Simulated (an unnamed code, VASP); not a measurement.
**NiCl in VASP and in the unnamed code**

```
CELL_PARAMETERS angstrom
3.31054 0.00000 0.00000
0.00000 3.31054 0.00000
0.00000 0.00000 3.31054
ATOMIC_POSITIONS crystal
Ni 0.50000 0.50000 0.50000
Cl 0.00000 0.00000 0.00000
```

Alike in both runs: task relaxation of cell and atoms; functional r2SCAN; k mesh 5 × 5 × 5; no spin polarisation; Hubbard terms Ni d U = 2.0 eV.

```csv
,VASP,unnamed code
version,VASP 6.6.1,unnamed code
potentials or method,"VASP PAW PBE potentials, release 64 (Ni, Cl)",PAW plane waves
plane-wave cutoff (eV),660,500
occupations,"fermi-dirac, width 0.1 eV",fermi-dirac
valence electrons in the cell,17,25
```

The unnamed code gave:

| Property | Result |
| --- | --- |
| gap on the k mesh at the Fermi level, each at its own relaxed structure (eV) | none |
| relaxed volume (Å³/atom) | 14.35 |
| relaxed length of the cell vector where the two differ most in proportion (Å) | 3.062 |

Problem. What did VASP give for the same quantities?

Solution. gap on the k mesh at the Fermi level, each at its own relaxed structure (eV): none; relaxed volume (Å³/atom): 14.20; relaxed length of the cell vector where the two differ most in proportion (Å): 3.051.

VASP's potentials were made for PBE, not for r2SCAN. The programs project onto different local orbitals, so the same U acts differently, and such runs can settle in different states. A gap of «none» marks a metal or a gap that the smearing closes. VASP's potentials hold 17 valence electrons a cell and the unnamed code's 25, so a difference there can come from the potentials and not from the codes. The unnamed code's warnings: filled band counts differ across k points.

The k mesh is coarse, so the values compare programs but aren't converged. Noted on VASP's run: the volume moved by over 15 %.

Run times:

|  | VASP | unnamed code |
| --- | --- | --- |
| wall time | not given | 16 s |
| run on | 1 core | 1 thread |
| processor | Intel Xeon 8259CL | Arm Neoverse V1 |
| launch command | `mpirun -np 1 vasp_std > vasp.out` | `dft run input.yaml --threads 1 --pin off --max-ram 2560MiB --backend cpu --events-out ev --progress --plain --runs-dir out` |

Each time is that of a single run on a host shared with other jobs, which can slow it. The unnamed code's time covers its whole relaxation, of 8 steps. The unnamed code was a development build. These times show the scale of the cost.
